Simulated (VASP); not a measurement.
# Dy3GaS2 (P-3m1) in VASP: notebook

The runs below take Dy3GaS2 through single point, with PBE.

All numbers are computed with VASP 6.6.1; they aren't measurements. Logs are shortened: lines on timing, memory, paths and dates and some standing lists are left out, and cuts for length are marked.

### 1 The cell of the first run

Symmetry: P-3m1, No. 164, trigonal system. Conventional cell: a = 4.287 Å, b = 4.287 Å, c = 10.713 Å, α = 90.00°, β = 90.00°, γ = 120.00°. Within 3.6 Å of Dy (site symmetry 3m) lie 3 S at 2.74 Å and 3 Ga at 2.92 Å. Dy (site symmetry -3m) has 2 S at 2.63 Å within 3.5 Å. Ga (site symmetry -3m) has 2 S at 2.72 Å and 6 Dy at 2.92 Å within 3.6 Å. S (site symmetry 3m) has 4 Dy at 2.63 to 2.74 Å and 1 Ga at 2.72 Å within 3.5 Å.

The cell was built from a structure type or drawn by symmetry, and may not be a known phase.

### 2 Single point, PBE

INCAR

```
SYSTEM = Dy3GaS2
PREC = Accurate ; ENCUT = 500
EDIFF = 1E-6 ; ISMEAR = 0
SIGMA = 0.2 ; LREAL = .False.
LASPH = .True. ; NELM = 200
ALGO = Normal ; ISIF = 2
LWAVE = .False. ; LCHARG = .True.
GGA = PE ; LELF = .True.
LVHAR = .True. ; NBANDS = 35
GGA_COMPAT = .False. ; LMAXMIX = 6
```

KPOINTS

```
Automatic mesh
0
Gamma
  4 4 2
  0 0 0
```

POSCAR

```
Dy3GaS2
1.0
    4.2867405633      0.0000000027      0.0000000000
   -2.1433702840      3.7124262259      0.0000000000
    0.0000000000      0.0000000000     10.7134691620
Dy Ga S
3 1 2
Direct
    0.3333333333      0.6666666667      0.3559328615
    0.6666666667      0.3333333333      0.6440671385
    0.0000000000      0.0000000000      0.0000000000
    0.0000000000      0.0000000000      0.5000000000
    0.0000000000      0.0000000000      0.7541647369
    0.0000000000      0.0000000000      0.2458352631
```

Potentials or basis: VASP PAW PBE potentials, release 64 (Dy_3, Ga_d, S), 4f in core.

Run with:

```sh
$ cat potpaw_PBE.64/Dy_3/POTCAR potpaw_PBE.64/Ga_d/POTCAR potpaw_PBE.64/S/POTCAR > POTCAR
$ mpirun -np 1 vasp_std > vasp.out
```

OUTCAR:

```text
SYSTEM = Dy3GaS2
   PREC = Accurate
   ENCUT = 500
   EDIFF = 1E-6
   ISMEAR = 0
   LREAL = .False.
   LASPH = .True.
   NELM = 200
   ISIF = 2
   GGA = PE

 ion  position               nearest neighbor table
   1  0.333  0.667  0.356-   6 2.74   6 2.74   6 2.74   4 2.92   4 2.92   4 2.92
   2  0.667  0.333  0.644-   5 2.74   5 2.74   5 2.74   4 2.92   4 2.92   4 2.92
   3  0.000  0.000  0.000-   5 2.63   6 2.63
   4  0.000  0.000  0.500-   5 2.72   6 2.72   1 2.92   2 2.92   2 2.92   1 2.92   2 2.92   1 2.92

   5  0.000  0.000  0.754-   3 2.63   4 2.72   2 2.74   2 2.74   2 2.74
   6  0.000  0.000  0.246-   3 2.63   4 2.72   1 2.74   1 2.74   1 2.74

  LATTYP: Found a hexagonal cell.
 ALAT       =     4.2867405633
 C/A-ratio  =     2.4992109981

  Lattice vectors:

 A1 = (   4.2867405633,   0.0000000027,   0.0000000000)
 A2 = (  -2.1433702840,   3.7124262259,   0.0000000000)
 A3 = (   0.0000000000,   0.0000000000,  10.7134691620)

Analysis of symmetry for initial positions (statically):
=====================================================================
 Subroutine PRICEL returns:
 Original cell was already a primitive cell.

 Routine SETGRP: Setting up the symmetry group for a
 hexagonal supercell.

 Subroutine GETGRP returns: Found 12 space group operations
 (whereof 12 operations were pure point group operations)
 out of a pool of 24 trial point group operations.

The static configuration has the point symmetry D_3d.

Analysis of symmetry for dynamics (positions and initial velocities):
=====================================================================
 Subroutine PRICEL returns:
 Original cell was already a primitive cell.

 Routine SETGRP: Setting up the symmetry group for a
 hexagonal supercell.

 Subroutine GETGRP returns: Found 12 space group operations
 (whereof 12 operations were pure point group operations)
 out of a pool of 24 trial point group operations.

The dynamic configuration has the point symmetry D_3d.

 Subroutine INISYM returns: Found 12 space group operations
 (whereof 12 operations are pure point group operations),
 and found     1 'primitive' translations

----------------------------------------------------------------------------------------

                                     Primitive cell

  volume of cell :     170.4964
[... 80 lines left out ...]
   EDIFF  = 0.1E-05   stopping-criterion for ELM
   LREAL  =      F    real-space projection
   EDIFFG = 0.1E-04   stopping-criterion for IOM
   NSW    =      0    number of steps for IOM
   IBRION =     -1    ionic relax: 0-MD 1-quasi-New 2-CG
   NFREE  =      0    steps in history (QN), initial steepest desc. (CG)
   ISIF   =      2    stress and relaxation
   ISYM   =      2    0-nonsym 1-usesym 2-fastsym
   POTIM  = 0.5000    time-step for ionic-motion
   TEBEG  =    0.0;   TEEND  =   0.0 temperature during run
   PSTRESS=    0.0 pullay stress
   NELECT =      52.0000    total number of electrons
   NUPDOWN=      -1.0000    fix difference up-down
   EMIN   =  10.00;   EMAX   =-10.00  energy-range for DOS
   EFERMI =   0.00;   METHOD = LEGACY
   ISMEAR =     0;   SIGMA  =   0.20  broadening in eV -4-tet -1-fermi 0-gaus
   EFERMI_NEDOS =   21; number of points for ismear=-14 and -15
   IALGO  =     38    algorithm
   IMIX   =      4    mixing-type and parameters
     AMIX     =   0.40;   BMIX     =  1.00
     AMIX_MAG =   1.60;   BMIX_MAG =  1.00
  volume/ion in A,a.u.               =      28.42       191.76
  Fermi-wavevector in a.u.,A,eV,Ry     =   1.101973  2.082427 16.522155  1.214344
  Thomas-Fermi vector in A             =   2.238408
   LORBIT       =      0    0 simple, 1 ext, 2 COOP (PROOUT), +10 PAW based schemes
   GGA     = PE    functional components
   LHFCALC =     F    Hartree Fock is set to
   AEXX    =    0.0000 exact exchange contribution
   IVDW    =     0    specifies the selected vdW correction
   LEPSILON=     F    determine dielectric tensor
   LRPA    =     F    only Hartree local field effects (RPA)
 non-spin polarized calculation
 Gauss-broadening in eV      SIGMA  =   0.20
  energy-cutoff  :      500.00
  volume of cell :      170.50
 maximum number of plane-waves:      4372
 NGX is ok and might be reduce to    32
   NGX = 15   NGY = 15   NGZ = 39

 number of electron      51.9999995 magnetization

 Free energy of the ion-electron system (eV)
  ---------------------------------------------------
  ext. energy  EPLUGINS =         0.00000000
  ---------------------------------------------------
  free energy    TOTEN  =       -30.94797156 eV

  energy without entropy =      -30.84444209  energy(sigma->0) =      -30.89620683

 E-fermi :   3.5549     XC(G=0):  -9.2310

 val. band max:        3.4760945090   @ k =   0.0000   0.0000   0.5000
 cond. band min:       3.5930121327   @ k =   0.2500   0.2500   0.0000
 fundamental gap:      0.1169176237
 Fermi energy:         3.5549003160

 k-point     1 :       0.0000    0.0000    0.0000
  band No.  band energies     occupation
      1     -21.0028      2.00000
      2     -20.9325      2.00000
      3     -20.9325      2.00000
      4     -20.0484      2.00000
      5     -20.0484      2.00000
      6     -20.0388      2.00000
[... 293 lines left out ...]
     34       6.5798      0.00000
     35       6.9129      0.00000

------------------------ aborting loop because EDIFF is reached ----------------------------------------

  FORCE on cell =-STRESS in cart. coord.  units (eV):
  Direction    XX          YY          ZZ          XY          YZ          ZX
  --------------------------------------------------------------------------------------
  -------------------------------------------------------------------------------------
  Total        0.4217867      0.4217867      0.8701077     -0.0000000      0.0000000     -0.0000000
  in kB        3.9635864      3.9635864      8.1765190     -0.0000000      0.0000000     -0.0000000
  external PRESSURE =       5.3678973 kB  Pullay stress =       0.0000000 kB

 VOLUME and BASIS-vectors are now :
 -----------------------------------------------------------------------------
  energy-cutoff  :      500.00
  volume of cell :      170.50
      direct lattice vectors                 reciprocal lattice vectors
     4.286740563  0.000000003  0.000000000     0.233277472  0.134682811  0.000000000
    -2.143370284  3.712426226  0.000000000    -0.000000000  0.269365622  0.000000000
     0.000000000  0.000000000 10.713469162     0.000000000  0.000000000  0.093340447

 POSITION                                       TOTAL-FORCE (eV/Angst)
 -----------------------------------------------------------------------------------
     -0.00000      2.47495      3.81328         0.000000     -0.000000     -0.047477
      2.14337      1.23748      6.90019        -0.000000     -0.000000      0.047477
      0.00000      0.00000      0.00000         0.000000     -0.000000      0.000000
      0.00000      0.00000      5.35673         0.000000     -0.000000      0.000000
      0.00000      0.00000      8.07972         0.000000     -0.000000     -0.006022
      0.00000      0.00000      2.63375        -0.000000      0.000000      0.006022
 -----------------------------------------------------------------------------------
    total drift:                                0.000000     -0.000000     -0.000000

  FREE ENERGIE OF THE ION-ELECTRON SYSTEM (eV)
  ---------------------------------------------------
  free  energy   TOTEN  =       -30.9479715569 eV

  energy  without entropy=      -30.8444420944  energy(sigma->0) =      -30.89620683
```

Run time: 54 s. Hardware: 1 thread of Intel Xeon Platinum 8488C (Sapphire Rapids), shared host; peak memory 0.27 GiB.

What came out:

```
Free energy            : -30.9480 eV
Pressure               : 0.5 GPa
Largest force          : 0.047 eV/Å
Band gap on the k mesh : zero (filled and empty bands overlap)
```

Forces in eV/Å, atoms in the order of the input:
```
Dy   0.000  0.000 -0.047
Dy   0.000  0.000  0.047
Dy   0.000  0.000  0.000
Ga   0.000  0.000  0.000
S    0.000  0.000 -0.006
S    0.000  0.000  0.006
```

Stress tensor (GPa, compression positive):
```
0.40 0.00 0.00
0.00 0.40 0.00
0.00 0.00 0.82
```

Caveat: the k points lie up to 0.42 Å⁻¹ apart; spin-orbit coupling is left out, which moves the levels of the heavy elements; the 4f electrons are frozen in the core, so they carry no moment and show no levels; the run has no spin polarisation. With open d or f shells a metallic result of PBE can be an artefact of self-interaction; +U or a hybrid may open a gap.

(Part 1 of 2 ends here.)
